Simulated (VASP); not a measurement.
Write the native input for VASP 6.6.1 that does the following.

| Item | Value |
| --- | --- |
| Task | single point |
| Functional | PBE |
| Potentials or basis | VASP PAW PBE potentials, release 64 (Mg, Pb_d, N) |
| Cutoff | 600 eV |
| k mesh | 5 × 2 × 2 |
| Occupations | gaussian, width 0.1 eV |
| Spin | no spin polarisation |
| Dipole correction | no |
| Further INCAR settings | ALGO = Normal; EDIFF = 1e-06; NBANDS = 28; ISYM = 0 |

The structure of MgPb2N2 lies in POSCAR:

```
MgPb2N2
1.0
    3.3917442120      0.0000000000      0.0000000000
   -1.6958721060      2.9373366507      0.0000000000
    0.0000000000      0.0000000000      9.2349600287
Mg Pb N
1 2 2
Direct
    0.0000000000      0.0000000000      0.0000000000
    0.6666666667      0.3333333333      0.2865500000
    0.3333333333      0.6666666667      0.7134500000
    0.6666666667      0.3333333333      0.8618210000
    0.3333333333      0.6666666667      0.1381790000
```

One way to write it, as run:

INCAR

```
PREC = Accurate ; ENCUT = 600
EDIFF = 1E-6 ; ISMEAR = 0
SIGMA = 0.1 ; LREAL = False
LASPH = True ; NELM = 120
ALGO = Normal ; ISIF = 2
LWAVE = False ; LCHARG = True
GGA = PE ; LELF = True
LVHAR = True ; ISYM = 0
NBANDS = 28 ; GGA_COMPAT = False
```

KPOINTS

```
regular mesh
0
Gamma
  5 2 2
```

Potentials or basis: VASP PAW PBE potentials, release 64 (Mg, Pb_d, N).

Run with:

```console
$ cat potpaw_PBE.64/Mg/POTCAR potpaw_PBE.64/Pb_d/POTCAR potpaw_PBE.64/N/POTCAR > POTCAR
$ mpirun -np 1 vasp_std > vasp.out
```

It gave:

```json
{
 "Pressure": "0.0 GPa",
 "Largest force": "0.314 eV/Å",
 "Band gap on the k mesh": "0.63 eV"
}
```

Caveat: the k points lie up to 0.93 Å⁻¹ apart, too coarse for converged energies, forces and pressures; spin-orbit coupling is left out, which moves the levels of the heavy elements.

Wall time 78 s on 1 thread of Intel Xeon 8481C, on a shared host, peak memory 0.25 GiB.
